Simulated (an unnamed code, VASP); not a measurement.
Li: VASP beside the unnamed code

```
Li
1.0
     3.05529    0.00000    0.00000
    -1.52765    2.64596    0.00000
     0.00000    0.00000    4.99531
Li
2
Direct
  0.33333 0.66667 0.25000
  0.66667 0.33333 0.75000
```

Alike in both runs: functional PBEsol; k mesh 14 × 14 × 8; occupations fermi-dirac, width 0.1 eV; no spin polarisation.

The unnamed code relaxed the structure, and its values are those at the end. VASP's run is a single point on that final structure, the one shown.

|  | VASP | unnamed code |
| --- | --- | --- |
| version | VASP 6.6.1 | unnamed code |
| potentials or method | VASP PAW PBE potentials, release 64 (Li_sv) | PAW with the unnamed code's default frozen-core files, scalar-relativistic |
| plane-wave cutoff (eV) | 750 | 420 |
| valence electrons in the cell | 6 | 6 |

The unnamed code gave:

| Quantity | Value |
| --- | --- |
| pressure (GPa) | 0.0 |

Problem. What did VASP give for the same quantities?

Solution. Pressure (GPa): -0.1.

VASP's potentials were made for PBE, not for PBEsol.

Run times:

|  | VASP | unnamed code |
| --- | --- | --- |
| wall time | not given | 3.5 s |
| run on | 1 core | 1 thread |
| processor | Intel Xeon 8259CL | Intel Xeon 6975P-C (Granite Rapids) |
| launch command | `mpirun -np 1 vasp_std > vasp.out` | `dft run input.yaml --threads 1 --pin off --max-ram 3072MiB --backend cpu --events-out ev --progress --plain --runs-dir out` |

Each run was timed once on a shared host, so it is rough. The unnamed code's time covers its whole relaxation, of 4 steps. The unnamed code was a development build. These times show the scale of the cost.
